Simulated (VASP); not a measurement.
# Be2SeO4 (Fd-3m) in VASP: single point with PBE

Aim: the single point of Be2SeO4 with PBE.

Program: VASP 6.6.1. These are calculated values, not measurements. Logs are shortened: lines on timing, memory, paths and dates and some standing lists are left out, and cuts for length are marked.

## (1) The cell of the first run

Symmetry: Fd-3m, No. 227, cubic system. Conventional cell: a = 7.960 Å, b = 7.960 Å, c = 7.960 Å, α = 90.00°, β = 90.00°, γ = 90.00°. Be (site symmetry -3m) has 6 O at 1.87 Å within 2.5 Å. Se (site symmetry -43m) has 4 O at 1.95 Å within 2.6 Å. Within 2.5 Å of O (site symmetry 3m) lie 3 Be at 1.87 Å and 1 Se at 1.95 Å and 3 O at 2.44 Å.

## (2) Single point, PBE

File INCAR:

```
SYSTEM = Be2SeO4
  PREC = Accurate
  ENCUT = 600
  EDIFF = 1E-6
  ISMEAR = 0
  SIGMA = 0.15
  LREAL = .FALSE.
  LASPH = .TRUE.
  NELM = 120
  ALGO = Normal
  ISIF = 2
  LWAVE = .FALSE.
  LCHARG = .TRUE.
  GGA = PE
  LELF = .TRUE.
  LVHAR = .TRUE.
  NBANDS = 47
  GGA_COMPAT = .FALSE.
```

File KPOINTS:

```
Automatic mesh
0
G
  3 3 3
  0 0 0
```

File POSCAR:

```
Be2SeO4
1.0
    0.0000000000      3.9799626454      3.9799626454
    3.9799626454      0.0000000000      3.9799626454
    3.9799626454      3.9799626454      0.0000000000
Be Se O
4 2 8
Direct
    0.1250000000      0.1250000000      0.1250000000
    0.1250000000      0.6250000000      0.1250000000
    0.6250000000      0.1250000000      0.1250000000
    0.1250000000      0.1250000000      0.6250000000
    0.7500000000      0.7500000000      0.7500000000
    0.5000000000      0.5000000000      0.5000000000
    0.8915485352      0.8915485352      0.3253543944
    0.8915485352      0.3253543944      0.8915485352
    0.3253543944      0.8915485352      0.8915485352
    0.8915485352      0.8915485352      0.8915485352
    0.3584514648      0.9246456056      0.3584514648
    0.9246456056      0.3584514648      0.3584514648
    0.3584514648      0.3584514648      0.3584514648
    0.3584514648      0.3584514648      0.9246456056
```

Potentials or basis: VASP PAW PBE potentials, release 64 (Be, Se, O).

The run is started by

```console
$ cat potpaw_PBE.64/Be/POTCAR potpaw_PBE.64/Se/POTCAR potpaw_PBE.64/O/POTCAR > POTCAR
$ mpirun -np 1 vasp_std > vasp.out
```

OUTCAR:

```text
SYSTEM = Be2SeO4
   PREC = Accurate
   ENCUT = 600
   EDIFF = 1E-6
   ISMEAR = 0
   LREAL = .FALSE.
   LASPH = .TRUE.
   NELM = 120
   ISIF = 2
   GGA = PE

 ion  position               nearest neighbor table
   1  0.125  0.125  0.125-   8 1.87   9 1.87  11 1.87  12 1.87   7 1.87  14 1.87
   2  0.125  0.625  0.125-  10 1.87  13 1.87   7 1.87  12 1.87   9 1.87  14 1.87
   3  0.625  0.125  0.125-  10 1.87  13 1.87   7 1.87  11 1.87   8 1.87  14 1.87
   4  0.125  0.125  0.625-  10 1.87  13 1.87   8 1.87  11 1.87  12 1.87   9 1.87
   5  0.750  0.750  0.750-   7 1.95   8 1.95   9 1.95  10 1.95
   6  0.500  0.500  0.500-  11 1.95  12 1.95  14 1.95  13 1.95
   7  0.892  0.892  0.325-   1 1.87   2 1.87   3 1.87   5 1.95
   8  0.892  0.325  0.892-   1 1.87   3 1.87   4 1.87   5 1.95
   9  0.325  0.892  0.892-   1 1.87   2 1.87   4 1.87   5 1.95
  10  0.892  0.892  0.892-   2 1.87   3 1.87   4 1.87   5 1.95
  11  0.358  0.925  0.358-   1 1.87   3 1.87   4 1.87   6 1.95
  12  0.925  0.358  0.358-   1 1.87   2 1.87   4 1.87   6 1.95
  13  0.358  0.358  0.358-   2 1.87   3 1.87   4 1.87   6 1.95
  14  0.358  0.358  0.925-   1 1.87   2 1.87   3 1.87   6 1.95

  LATTYP: Found a face centered cubic cell.
 ALAT       =     7.9599252908

  Lattice vectors:

 A1 = (   0.0000000000,   3.9799626454,   3.9799626454)
 A2 = (   3.9799626454,   0.0000000000,   3.9799626454)
 A3 = (   3.9799626454,   3.9799626454,   0.0000000000)

Analysis of symmetry for initial positions (statically):
=====================================================================
 Subroutine PRICEL returns:
 Original cell was already a primitive cell.

 Routine SETGRP: Setting up the symmetry group for a
 face centered cubic supercell.

 Subroutine GETGRP returns: Found 48 space group operations
 (whereof 24 operations were pure point group operations)
 out of a pool of 48 trial point group operations.

The static configuration has the point symmetry T_d .
 The point group associated with its full space group is O_h .

Analysis of symmetry for dynamics (positions and initial velocities):
=====================================================================
 Subroutine PRICEL returns:
 Original cell was already a primitive cell.

 Routine SETGRP: Setting up the symmetry group for a
 face centered cubic supercell.

 Subroutine GETGRP returns: Found 48 space group operations
 (whereof 24 operations were pure point group operations)
 out of a pool of 48 trial point group operations.

The dynamic configuration has the point symmetry T_d .
 The point group associated with its full space group is O_h .

 Subroutine INISYM returns: Found 48 space group operations
 (whereof 24 operations are pure point group operations),
 and found     1 'primitive' translations

----------------------------------------------------------------------------------------

                                     Primitive cell

  volume of cell :     126.0860

  direct lattice vectors                    reciprocal lattice vectors
     0.000000000  3.979962645  3.979962645    -0.125629320  0.125629320  0.125629320
     3.979962645  0.000000000  3.979962645     0.125629320 -0.125629320  0.125629320
     3.979962645  3.979962645  0.000000000     0.125629320  0.125629320 -0.125629320

  length of vectors
     5.628517151  5.628517151  5.628517151     0.217596365  0.217596365  0.217596365

  position of ions in fractional coordinates (direct lattice)
     0.125000000  0.125000000  0.125000000
     0.125000000  0.625000000  0.125000000
     0.625000000  0.125000000  0.125000000
     0.125000000  0.125000000  0.625000000
     0.750000000  0.750000000  0.750000000
     0.500000000  0.500000000  0.500000000
     0.891548535  0.891548535  0.325354394
     0.891548535  0.325354394  0.891548535
     0.325354394  0.891548535  0.891548535
     0.891548535  0.891548535  0.891548535
     0.358451465  0.924645606  0.358451465
     0.924645606  0.358451465  0.358451465
     0.358451465  0.358451465  0.358451465
     0.358451465  0.358451465  0.924645606

  ion indices of the primitive-cell ions
   primitive index   ion index
                 1           1
                 2           2
                 3           3
                 4           4
                 5           5
                 6           6
                 7           7
                 8           8
                 9           9
                10          10
                11          11
                12          12
                13          13
                14          14

----------------------------------------------------------------------------------------

 KPOINTS: Automatic mesh

Automatic generation of k-mesh.
 Grid dimensions read from file:
 generate k-points for:    3    3    3

 Generating k-lattice:

  Cartesian coordinates                     Fractional coordinates (reciprocal lattice)
    -0.041876440  0.041876440  0.041876440     0.333333333  0.000000000  0.000000000
     0.041876440 -0.041876440  0.041876440     0.000000000  0.333333333  0.000000000
     0.041876440  0.041876440 -0.041876440     0.000000000  0.000000000  0.333333333

  Length of vectors
     0.072532122  0.072532122  0.072532122

  Shift w.r.t. Gamma in fractional coordinates (k-lattice)
     0.000000000  0.000000000  0.000000000

 Subroutine IBZKPT returns following result:
 ===========================================

 Found      4 irreducible k-points:

 Following reciprocal coordinates:
            Coordinates               Weight
  0.000000  0.000000  0.000000      1.000000
  0.333333  0.000000  0.000000      8.000000
  0.333333  0.333333  0.000000      6.000000
 -0.333333  0.333333  0.000000     12.000000
   k-points           NKPTS =      4   k-points in BZ     NKDIM =      4   number of bands    NBANDS=     47
   number of dos      NEDOS =    301   number of ions     NIONS =     14
   total plane-waves  NPLWV = 110592
   dimension x,y,z NGX =    48 NGY =   48 NGZ =   48
   dimension x,y,z NGXF=    96 NGYF=   96 NGZF=   96
   ions per type =               4   2   8
   NGX,Y,Z   is equivalent  to a cutoff of  14.18, 14.18, 14.18 a.u.
   NGXF,Y,Z  is equivalent  to a cutoff of  28.35, 28.35, 28.35 a.u.
 SYSTEM =  Be2SeO4
   PREC   = accura    normal or accurate (medium, high low for compatibility)
   ISTART =      0    job   : 0-new  1-cont  2-samecut
   ICHARG =      2    charge: 1-file 2-atom 10-const
   ISPIN  =      1    spin polarized calculation?
   LNONCOLLINEAR =      F non collinear calculations
   LSORBIT =      F    spin-orbit coupling
   LASPH  =      T    aspherical Exc in radial PAW
   ENCUT  =  600.0 eV  44.10 Ry    6.64 a.u.  11.24 11.24 11.24*2*pi/ulx,y,z
   NELM   =    120;   NELMIN=  2; NELMDL= -5     # of ELM steps
   EDIFF  = 0.1E-05   stopping-criterion for ELM
   LREAL  =      F    real-space projection
[... 7 lines left out ...]
   TEBEG  =    0.0;   TEEND  =   0.0 temperature during run
   PSTRESS=    0.0 pullay stress
   NELECT =      68.0000    total number of electrons
   NUPDOWN=      -1.0000    fix difference up-down
   EMIN   =  10.00;   EMAX   =-10.00  energy-range for DOS
   EFERMI =   0.00;   METHOD = LEGACY
   ISMEAR =     0;   SIGMA  =   0.15  broadening in eV -4-tet -1-fermi 0-gaus
   EFERMI_NEDOS =   21; number of points for ismear=-14 and -15
   IALGO  =     38    algorithm
   IMIX   =      4    mixing-type and parameters
     AMIX     =   0.40;   BMIX     =  1.00
     AMIX_MAG =   1.60;   BMIX_MAG =  1.00
  volume/ion in A,a.u.               =       9.01        60.78
  Fermi-wavevector in a.u.,A,eV,Ry     =   1.332566  2.518185 24.160311  1.775733
  Thomas-Fermi vector in A             =   2.461491
   LORBIT       =      0    0 simple, 1 ext, 2 COOP (PROOUT), +10 PAW based schemes
   GGA     = PE    functional components
   LHFCALC =     F    Hartree Fock is set to
   AEXX    =    0.0000 exact exchange contribution
   IVDW    =     0    specifies the selected vdW correction
   LEPSILON=     F    determine dielectric tensor
   LRPA    =     F    only Hartree local field effects (RPA)
 non-spin polarized calculation
 Gauss-broadening in eV      SIGMA  =   0.15
  energy-cutoff  :      600.00
  volume of cell :      126.09
 maximum number of plane-waves:      4279
 NGX is ok and might be reduce to    48

 number of electron      67.9999996 magnetization

 Free energy of the ion-electron system (eV)
  ---------------------------------------------------
  ext. energy  EPLUGINS =         0.00000000
  ---------------------------------------------------
  free energy    TOTEN  =       -80.41347361 eV

  energy without entropy =      -80.41347360  energy(sigma->0) =      -80.41347360

 E-fermi :   6.1157     XC(G=0): -11.1344

 val. band max:        5.5283454985   @ k =  -0.3333   0.3333   0.0000
 cond. band min:       6.6767121218   @ k =   0.0000   0.0000   0.0000
 fundamental gap:      1.1483666232
 Fermi energy:         6.1156705938

 k-point     1 :       0.0000    0.0000    0.0000
  band No.  band energies     occupation
      1     -15.6198      2.00000
      2     -14.3034      2.00000
      3     -13.0485      2.00000
      4     -13.0485      2.00000
      5     -13.0485      2.00000
      6     -12.5019      2.00000
[... 38 lines left out ...]
     45      15.9164      0.00000
     46      15.9164      0.00000

 k-point     2 :       0.3333    0.0000    0.0000
  band No.  band energies     occupation
      1     -15.2096      2.00000
      2     -14.3518      2.00000
      3     -13.5147      2.00000
      4     -13.0451      2.00000
      5     -12.9301      2.00000
      6     -12.9301      2.00000
[... 38 lines left out ...]
     45      16.1789      0.00000
     46      16.1843      0.00000

 k-point     3 :       0.3333    0.3333    0.0000
  band No.  band energies     occupation
      1     -15.0613      2.00000
      2     -14.1500      2.00000
      3     -13.5776      2.00000
      4     -13.5491      2.00000
      5     -13.0886      2.00000
      6     -13.0886      2.00000
[... 38 lines left out ...]
     45      15.7330      0.00000
     46      16.1827      0.00000

 k-point     4 :      -0.3333    0.3333    0.0000
  band No.  band energies     occupation
      1     -14.6156      2.00000
      2     -14.3326      2.00000
      3     -14.0872      2.00000
      4     -13.6062      2.00000
      5     -12.9626      2.00000
      6     -12.7517      2.00000
[... 38 lines left out ...]
     45      15.6481      0.00000
     46      15.6895      0.00000
 [bands above 46 left out]

------------------------ aborting loop because EDIFF is reached ----------------------------------------

  FORCE on cell =-STRESS in cart. coord.  units (eV):
  Direction    XX          YY          ZZ          XY          YZ          ZX
  --------------------------------------------------------------------------------------
  -------------------------------------------------------------------------------------
  Total       -0.3047095     -0.3047095     -0.3047095     -0.0000000      0.0000000     -0.0000000
  in kB       -3.8719482     -3.8719482     -3.8719482     -0.0000000      0.0000000     -0.0000000
  external PRESSURE =      -3.8719482 kB  Pullay stress =       0.0000000 kB

 VOLUME and BASIS-vectors are now :
 -----------------------------------------------------------------------------
  energy-cutoff  :      600.00
  volume of cell :      126.09
      direct lattice vectors                 reciprocal lattice vectors
     0.000000000  3.979962645  3.979962645    -0.125629320  0.125629320  0.125629320
     3.979962645  0.000000000  3.979962645     0.125629320 -0.125629320  0.125629320
     3.979962645  3.979962645  0.000000000     0.125629320  0.125629320 -0.125629320

 POSITION                                       TOTAL-FORCE (eV/Angst)
 -----------------------------------------------------------------------------------
      0.99499      0.99499      0.99499        -0.000000     -0.000000     -0.000000
      2.98497      0.99499      2.98497        -0.000000     -0.000000     -0.000000
      0.99499      2.98497      2.98497        -0.000000     -0.000000     -0.000000
      2.98497      2.98497      0.99499        -0.000000     -0.000000     -0.000000
      5.96994      5.96994      5.96994        -0.000000     -0.000000     -0.000000
      3.97996      3.97996      3.97996        -0.000000     -0.000000     -0.000000
      4.84323      4.84323      7.09666        -0.004776     -0.004776      0.004776
      4.84323      7.09666      4.84323        -0.004776      0.004776     -0.004776
      7.09666      4.84323      4.84323         0.004776     -0.004776     -0.004776
      7.09666      7.09666      7.09666         0.004776      0.004776      0.004776
      5.10668      2.85325      5.10668         0.004776     -0.004776      0.004776
      2.85325      5.10668      5.10668        -0.004776      0.004776      0.004776
      2.85325      2.85325      2.85325        -0.004776     -0.004776     -0.004776
      5.10668      5.10668      2.85325         0.004776      0.004776     -0.004776
 -----------------------------------------------------------------------------------
    total drift:                                0.000000     -0.000000      0.000000

  FREE ENERGIE OF THE ION-ELECTRON SYSTEM (eV)
  ---------------------------------------------------
  free  energy   TOTEN  =       -80.4134736130 eV

  energy  without entropy=      -80.4134735969  energy(sigma->0) =      -80.41347360
```

It took 55 s on 1 thread of Intel Xeon 8481C, shared host; peak memory 0.32 GiB.

What came out:

| Quantity | Value |
| --- | --- |
| Free energy | -80.4135 eV |
| Pressure | -0.4 GPa |
| Largest force | 0.008 eV/Å |
| Band gap on the k mesh | 1.15 eV (least direct gap 1.54 eV) |

Forces in eV/Å, atoms in the order of the input:
```
Be   0.000  0.000  0.000
Be   0.000  0.000  0.000
Be   0.000  0.000  0.000
Be   0.000  0.000  0.000
Se   0.000  0.000  0.000
Se   0.000  0.000  0.000
O   -0.005 -0.005  0.005
O   -0.005  0.005 -0.005
O    0.005 -0.005 -0.005
O    0.005  0.005  0.005
O    0.005 -0.005  0.005
O   -0.005  0.005  0.005
O   -0.005 -0.005 -0.005
O    0.005  0.005 -0.005
```

Caveat: the k points lie up to 0.46 Å⁻¹ apart; an odd mesh through Γ misses points on the zone boundary, where band edges can lie.
